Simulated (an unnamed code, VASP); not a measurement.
One calculation of Ge5F, two programs

```
CELL_PARAMETERS angstrom
0.00000 3.84796 3.84796
3.84796 0.00000 3.84796
3.84796 3.84796 0.00000
ATOMIC_POSITIONS crystal
Ge 0.25000 0.25000 0.25000
Ge 0.62554 0.62554 0.62554
Ge 0.12338 0.62554 0.62554
Ge 0.62554 0.12338 0.62554
Ge 0.62554 0.62554 0.12338
F 0.00000 0.00000 0.00000
```

Change from the starting cell: species swapped into the ZrCu5 type (F-43m, No. 216).

Alike in both runs: functional PBE; k mesh 8 × 8 × 8; occupations gaussian, width 0.1 eV; no spin polarisation.

The unnamed code relaxed the structure, and its values are those at the end. VASP's run is a single point on that final structure, the one shown.

|  | VASP | unnamed code |
| --- | --- | --- |
| version | VASP 6.6.1 | unnamed code |
| potentials or method | VASP PAW PBE potentials, release 64 (Ge_d, F) | scalar-relativistic, plane waves, PAW |
| plane-wave cutoff (eV) | 520 | 420 |
| valence electrons in the cell | 77 | 77 |

```csv
,VASP,unnamed code,unnamed code less VASP
gap on the k mesh at the Fermi level (eV),none,none,-
pressure (GPa),-0.1,0.0,+0.04
```

A gap of «none» marks a metal or a gap that the smearing closes. The functional is the same, so the differences come from potentials, cutoffs and numerics.

Cost of the runs:

- unnamed code: 31 s of wall time on 1 thread of an Intel Xeon Platinum 8488C (Sapphire Rapids), started by `dft run input.yaml --threads 1 --pin off --max-ram 2560MiB --backend cpu --events-out ev --progress --plain --runs-dir out`.

Each time is that of a single run on a shared host, so it is rough. The unnamed code's time covers its whole relaxation, of 3 steps. The unnamed code was a development build. These times show the scale of the cost.
